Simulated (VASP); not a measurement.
The system is Al2Au.

```
Al Au
1.0
     0.00000    3.03016    3.03016
     3.03016    0.00000    3.03016
     3.03016    3.03016    0.00000
Al Au
2 1
Direct
  0.25000 0.25000 0.25000
  0.75000 0.75000 0.75000
  0.00000 0.00000 0.00000
```

| Property | Result |
| --- | --- |
| Program | VASP 6.6.1 |
| Task | relaxation of cell and atoms |
| Functional | r2SCAN |
| Potentials or basis | VASP PAW PBE potentials, release 64 (Al, Au) |
| Cutoff | 550 eV |
| k mesh | 6 × 6 × 6 |
| Occupations | fermi-dirac, width 0.02 eV |
| Spin | no spin polarisation |

At the start: pressure -3.1 GPa; volume 18.55 Å³/atom.

How do energy, volume and symmetry change on relaxing?

Over 3 steps the energy falls by 5.0 meV/atom and the volume is 18.04 Å³/atom (-2.7 %); space group Fm-3m (No. 225, to 0.1 Å) before and after.

The path:
| step | energy change (eV) | largest force (eV/Å) | pressure (GPa) | volume (Å³) |
| --- | --- | --- | --- | --- |
| 1 | 0.0000 | 0.0000 | -3.07 | 55.65 |
| 2 | -0.0027 | 0.0000 | 3.14 | 52.83 |
| 3 | -0.0150 | 0.0000 | 0.03 | 54.13 |

Final structure:
```yaml
crystal:
  lattice:
    - [0.00000, 3.00242, 3.00242]
    - [3.00242, 0.00000, 3.00242]
    - [3.00242, 3.00242, 0.00000]
  atoms:
    - { symbol: Al, position: [0.25000, 0.25000, 0.25000] }
    - { symbol: Al, position: [0.75000, 0.75000, 0.75000] }
    - { symbol: Au, position: [0.00000, 0.00000, 0.00000] }
```

Caveat: the PAW data sets were made with another functional, which shifts forces and pressure a little.

The r2SCAN cell relaxation behind this (3 atoms in its input) took 3.6 min of wall time on one MPI rank of Intel Xeon 8481C. Command: `mpirun -np 1 vasp_std > vasp.out`. The host was shared, so the time is rough.
